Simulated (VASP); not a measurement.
# TePb (Fm-3m) in VASP: elastic constants with PBE

Aim: the elastic constants of TePb with PBE.

All numbers are computed with VASP 6.6.1; they aren't measurements. Logs are shortened: lines on timing, memory, paths and dates and some standing lists are left out, and cuts for length are marked.

### Step 1. The cell of the first run

Symmetry: Fm-3m, No. 225, cubic system. The conventional cell has a = 6.572 Å, b = 6.572 Å, c = 6.572 Å, α = 90.00°, β = 90.00°, γ = 90.00°. Within 4.3 Å of Te (site symmetry m-3m) lie 6 Pb at 3.29 Å. Within 4.3 Å of Pb (site symmetry m-3m) lie 6 Te at 3.29 Å.

### Step 2. Elastic constants, PBE

Contents of INCAR:

```
SYSTEM = TePb
PREC = Accurate
ENCUT = 600
EDIFF = 1E-8
ISMEAR = 0
SIGMA = 0.01
LREAL = .False.
LASPH = .True.
NELM = 80
ALGO = Normal
ISIF = 3
LWAVE = .False.
LCHARG = .False.
GGA = PE
IBRION = 6
NFREE = 2
POTIM = 0.015
NSW = 1
```

Contents of KPOINTS:

```
Automatic mesh
0
Gamma
  6 6 6
  0 0 0
```

Contents of POSCAR:

```
TePb
1.0
    0.0000000000      3.2860548742      3.2860548742
    3.2860548742      0.0000000000      3.2860548742
    3.2860548742      3.2860548742      0.0000000000
Te Pb
1 1
Direct
    0.5000000000      0.5000000000      0.5000000000
    0.0000000000      0.0000000000      0.0000000000
```

Potentials or basis: VASP PAW PBE potentials, release 64 (Te, Pb_d).

On the command line:

```console
> cat potpaw_PBE.64/Te/POTCAR potpaw_PBE.64/Pb_d/POTCAR > POTCAR
> mpirun -np 1 vasp_std > vasp.out
```

OUTCAR:

```text
SYSTEM = TePb
   PREC = Accurate
   ENCUT = 600
   EDIFF = 1E-8
   ISMEAR = 0
   LREAL = .False.
   LASPH = .True.
   NELM = 80
   ISIF = 3
   GGA = PE
   IBRION = 6
   NFREE = 2
   POTIM = 0.015
   NSW = 1

 ion  position               nearest neighbor table
   1  0.500  0.500  0.500-   2 3.29   2 3.29   2 3.29   2 3.29   2 3.29   2 3.29
   2  0.000  0.000  0.000-   1 3.29   1 3.29   1 3.29   1 3.29   1 3.29   1 3.29

  LATTYP: Found a face centered cubic cell.
 ALAT       =     6.5721097484

  Lattice vectors:

 A1 = (   0.0000000000,   3.2860548742,   3.2860548742)
 A2 = (   3.2860548742,   0.0000000000,   3.2860548742)
 A3 = (   3.2860548742,   3.2860548742,   0.0000000000)

Analysis of symmetry for initial positions (statically):
=====================================================================
 Subroutine PRICEL returns:
 Original cell was already a primitive cell.

 Routine SETGRP: Setting up the symmetry group for a
 face centered cubic supercell.

 Subroutine GETGRP returns: Found 48 space group operations
 (whereof 48 operations were pure point group operations)
 out of a pool of 48 trial point group operations.

The static configuration has the point symmetry O_h .

Analysis of symmetry for dynamics (positions and initial velocities):
=====================================================================
 Subroutine PRICEL returns:
 Original cell was already a primitive cell.

 Routine SETGRP: Setting up the symmetry group for a
 face centered cubic supercell.

 Subroutine GETGRP returns: Found 48 space group operations
 (whereof 48 operations were pure point group operations)
 out of a pool of 48 trial point group operations.

The dynamic configuration has the point symmetry O_h .

 Subroutine INISYM returns: Found 48 space group operations
 (whereof 48 operations are pure point group operations),
 and found     1 'primitive' translations

----------------------------------------------------------------------------------------

                                     Primitive cell

  volume of cell :      70.9667

  direct lattice vectors                    reciprocal lattice vectors
     0.000000000  3.286054874  3.286054874    -0.152158141  0.152158141  0.152158141
     3.286054874  0.000000000  3.286054874     0.152158141 -0.152158141  0.152158141
     3.286054874  3.286054874  0.000000000     0.152158141  0.152158141 -0.152158141

  length of vectors
     4.647183370  4.647183370  4.647183370     0.263545631  0.263545631  0.263545631

  position of ions in fractional coordinates (direct lattice)
     0.500000000  0.500000000  0.500000000
     0.000000000  0.000000000  0.000000000

  ion indices of the primitive-cell ions
   primitive index   ion index
                 1           1
                 2           2

----------------------------------------------------------------------------------------

 KPOINTS: Automatic mesh

Automatic generation of k-mesh.
 Grid dimensions read from file:
 generate k-points for:    6    6    6

 Generating k-lattice:

  Cartesian coordinates                     Fractional coordinates (reciprocal lattice)
    -0.025359690  0.025359690  0.025359690     0.166666667  0.000000000  0.000000000
     0.025359690 -0.025359690  0.025359690     0.000000000  0.166666667  0.000000000
     0.025359690  0.025359690 -0.025359690     0.000000000  0.000000000  0.166666667

  Length of vectors
     0.043924272  0.043924272  0.043924272

  Shift w.r.t. Gamma in fractional coordinates (k-lattice)
     0.000000000  0.000000000  0.000000000

 Subroutine IBZKPT returns following result:
 ===========================================

 Found     16 irreducible k-points:

 Following reciprocal coordinates:
            Coordinates               Weight
  0.000000  0.000000  0.000000      1.000000
  0.166667  0.000000  0.000000      8.000000
  0.333333  0.000000  0.000000      8.000000
  0.500000  0.000000  0.000000      4.000000
  0.166667  0.166667  0.000000      6.000000
[... 50 lines left out ...]
  volume/ion in A,a.u.               =      35.48       239.45
  Fermi-wavevector in a.u.,A,eV,Ry     =   1.073330  2.028300 15.674425  1.152038
  Thomas-Fermi vector in A             =   2.209126
   LORBIT       =      0    0 simple, 1 ext, 2 COOP (PROOUT), +10 PAW based schemes
   GGA     = PE    functional components
   LHFCALC =     F    Hartree Fock is set to
   AEXX    =    0.0000 exact exchange contribution
   IVDW    =     0    specifies the selected vdW correction
   LEPSILON=     F    determine dielectric tensor
   LRPA    =     F    only Hartree local field effects (RPA)
 finite differences with symmetry
 non-spin polarized calculation
 Gauss-broadening in eV      SIGMA  =   0.01
  energy-cutoff  :      600.00
  volume of cell :       70.97
 maximum number of plane-waves:      2421
 NGX is ok and might be reduce to    40
   NGX = 19   NGY = 19   NGZ = 19

--------------------------------------- Ionic step        1  -------------------------------------------

 number of electron      20.0000002 magnetization

 Free energy of the ion-electron system (eV)
  ---------------------------------------------------
  ext. energy  EPLUGINS =         0.00000000
  ---------------------------------------------------
  free energy    TOTEN  =        -7.52388787 eV

  energy without entropy =       -7.52388787  energy(sigma->0) =       -7.52388787

------------------------ aborting loop because EDIFF is reached ----------------------------------------

  FORCE on cell =-STRESS in cart. coord.  units (eV):
  Direction    XX          YY          ZZ          XY          YZ          ZX
  --------------------------------------------------------------------------------------
  -------------------------------------------------------------------------------------
  Total       -0.0265358     -0.0265358     -0.0265358      0.0000000      0.0000000      0.0000000
  in kB       -0.5990859     -0.5990859     -0.5990859      0.0000000      0.0000000      0.0000000
  external PRESSURE =      -0.5990859 kB  Pullay stress =       0.0000000 kB
[... 89 lines left out ...]
  FREE ENERGIE OF THE ION-ELECTRON SYSTEM (eV)
  ---------------------------------------------------
  free  energy   TOTEN  =        -7.5187633939 eV

  energy  without entropy=       -7.5187633939  energy(sigma->0) =       -7.51876339

[... ionic steps 4 to 14 ...]

--------------------------------------- Ionic step       15  -------------------------------------------

 number of electron      20.0000002 magnetization

------------------------ aborting loop because EDIFF is reached ----------------------------------------
[... 67 lines left out ...]
--------------------------------------- Ionic step       17  -------------------------------------------

 number of electron      20.0000001 magnetization

 Free energy of the ion-electron system (eV)
  ---------------------------------------------------
  ext. energy  EPLUGINS =         0.00000000
  ---------------------------------------------------
  free energy    TOTEN  =        -7.52388616 eV

  energy without entropy =       -7.52388616  energy(sigma->0) =       -7.52388616

 E-fermi :   5.0485     XC(G=0):  -9.0741

 val. band max:        4.9782371150   @ k =   0.5000   0.0000   0.0000
 cond. band min:       5.8137543722   @ k =   0.5000   0.0000   0.0000
 fundamental gap:      0.8355172572
 Fermi energy:         5.0484754205

 k-point     1 :       0.0000    0.0000    0.0000
  band No.  band energies     occupation
      1     -11.6628      2.00000
      2     -11.6628      2.00000
      3     -11.6573      2.00000
      4     -11.6572      2.00000
      5     -11.6572      2.00000
      6      -6.6253      2.00000
      7      -0.7347      2.00000
      8       3.8280      2.00000
      9       3.8285      2.00000
     10       3.8285      2.00000
     11       9.0020      0.00000
     12       9.0020      0.00000
     13       9.0035      0.00000
     14      10.8973      0.00000
[... 377 lines left out ...]
      1     -11.6906      2.00000
      2     -11.6654      2.00000
      3     -11.6534      2.00000
      4     -11.6453      2.00000
      5     -11.6413      2.00000
      6      -5.0700      2.00000
      7      -2.9774      2.00000
      8       1.5056      2.00000
      9       3.2872      2.00000
     10       3.5094      2.00000
     11       7.8654      0.00000
     12       7.9740      0.00000
     13      10.3518      0.00000
     14      11.1406      0.00000

 [... further k-points ...]

------------------------ aborting loop because EDIFF is reached ----------------------------------------

  FORCE on cell =-STRESS in cart. coord.  units (eV):
  Direction    XX          YY          ZZ          XY          YZ          ZX
  --------------------------------------------------------------------------------------
  -------------------------------------------------------------------------------------
  Total       -0.0234324     -0.0265811     -0.0265811     -0.0000000      0.0000000      0.0000000
  in kB       -0.5290202     -0.6001082     -0.6001082     -0.0000000      0.0000000      0.0000000
  external PRESSURE =      -0.5764122 kB  Pullay stress =       0.0000000 kB
[... 17 lines left out ...]
  FREE ENERGIE OF THE ION-ELECTRON SYSTEM (eV)
  ---------------------------------------------------
  free  energy   TOTEN  =        -7.5238861569 eV

  energy  without entropy=       -7.5238861569  energy(sigma->0) =       -7.52388616

 INTERNAL STRAIN TENSORS FROM STRAINED CELLS
 ============================================

 INTERNAL STRAIN TENSOR FOR ION    1 for displacements in x,y,z  (eV/Angst):
          X           Y           Z          XY          YZ          ZX
  --------------------------------------------------------------------------------
  x     0.00000     0.00000    -0.00000     0.00000    -0.00000     0.00000
  y     0.00000     0.00000     0.00000    -0.00000     0.00000     0.00000
  z    -0.00000     0.00000     0.00000     0.00000    -0.00000     0.00000

 INTERNAL STRAIN TENSORS FROM DISPLACED ATOMS
 ============================================

 INTERNAL STRAIN TENSOR FOR ION    1 for displacements in x,y,z  (eV/Angst):
          X           Y           Z          XY          YZ          ZX
  --------------------------------------------------------------------------------
  x     0.00000     0.00000     0.00000     0.00000     0.00000     0.00000
  y     0.00000     0.00000     0.00000     0.00000     0.00000     0.00000
  z     0.00000     0.00000     0.00000     0.00000     0.00000     0.00000

 INTERNAL STRAIN TENSOR FOR ION    2 for displacements in x,y,z  (eV/Angst):
          X           Y           Z          XY          YZ          ZX
  --------------------------------------------------------------------------------
  x     0.00000     0.00000     0.00000     0.00000     0.00000     0.00000
  y     0.00000     0.00000     0.00000     0.00000     0.00000     0.00000
  z     0.00000     0.00000     0.00000     0.00000     0.00000     0.00000

 Eigenvectors and eigenvalues of the dynamical matrix
 ----------------------------------------------------

   1 f  =    0.184044 THz     1.156384 2PiTHz    6.139054 cm-1     0.761145 meV
             X         Y         Z           dx          dy          dz
      3.286055  3.286055  3.286055     0.000000    0.695944    0.000000
      0.000000  0.000000  0.000000     0.000000   -0.718096    0.000000
[... 21 lines left out ...]
   6 f/i=    0.025128 THz     0.157881 2PiTHz    0.838165 cm-1     0.103919 meV
             X         Y         Z           dx          dy          dz
      3.286055  3.286055  3.286055     0.000000    0.000000    0.718096
      0.000000  0.000000  0.000000     0.000000    0.000000    0.695944

--------------------------------------------------------------------------------------------------------

 ELASTIC MODULI CONTR FROM IONIC RELAXATION (kBar)
 Direction    XX          YY          ZZ          XY          YZ          ZX
 --------------------------------------------------------------------------------
 XX           0.0000      0.0000      0.0000      0.0000      0.0000      0.0000
 YY           0.0000      0.0000      0.0000      0.0000      0.0000      0.0000
 ZZ           0.0000      0.0000      0.0000      0.0000      0.0000      0.0000
 XY           0.0000      0.0000      0.0000      0.0000      0.0000      0.0000
 YZ           0.0000      0.0000      0.0000      0.0000      0.0000      0.0000
 ZX           0.0000      0.0000      0.0000      0.0000      0.0000      0.0000
 --------------------------------------------------------------------------------

 TOTAL ELASTIC MODULI (kBar)
 Direction    XX          YY          ZZ          XY          YZ          ZX
 --------------------------------------------------------------------------------
 XX        1041.9140     60.4978     60.4978     -0.0000      0.0000      0.0000
 YY          60.4978   1041.9140     60.4978      0.0000     -0.0000      0.0000
 ZZ          60.4978     60.4978   1041.9140      0.0000      0.0000      0.0000
 XY          -0.0000      0.0000      0.0000    142.2766      0.0000      0.0000
 YZ           0.0000     -0.0000      0.0000      0.0000    142.2766      0.0000
 ZX           0.0000      0.0000      0.0000      0.0000      0.0000    142.2766
 --------------------------------------------------------------------------------
```

Run time: 28 min. Hardware: 1 thread of Intel Xeon 8259CL, shared host; peak memory 0.35 GiB.

Results:

* Elastic constants C11, C12, C44: 104, 6, 14 GPa
* Voigt bulk modulus: 39 GPa
* Highest phonon frequency at Γ, LO-TO splitting left out: 6 cm⁻¹

Phonon frequencies in cm⁻¹ (negative: imaginary):
| q point | frequencies |
| --- | --- |
| (0.000, 0.000, 0.000) | -1 -1 -1 6 6 6 |

Elastic tensor in Voigt notation (GPa, in the Cartesian axes of the cell as first typed):
```
104   6   6   0   0   0
  6 104   6   0   0   0
  6   6 104   0   0   0
  0   0   0  14   0   0
  0   0   0   0  14   0
  0   0   0   0   0  14
```

Clamped-ion elastic tensor (GPa):
```
104   6   6   0   0   0
  6 104   6   0   0   0
  6   6 104   0   0   0
  0   0   0  14   0   0
  0   0   0   0  14   0
  0   0   0   0   0  14
```

On the elastic constants: the cell is under a tension of 0.06 GPa (a pressure of −0.06 GPa), the mean of the first three numbers on OUTCAR's first "in kB" line. By the convention of its IBRION = 6 tables, VASP leaves the pressure out of the nine constants of the upper-left block (C11, C12, …, C33). The slopes of stress against strain, which give the moduli and decide stability, include it. So 0.06 GPa was taken from those nine, and the others, such as C44, are unchanged. The table in the OUTCAR excerpt is as VASP printed it.

Caveat: spin-orbit coupling is left out, which moves the levels of the heavy elements.
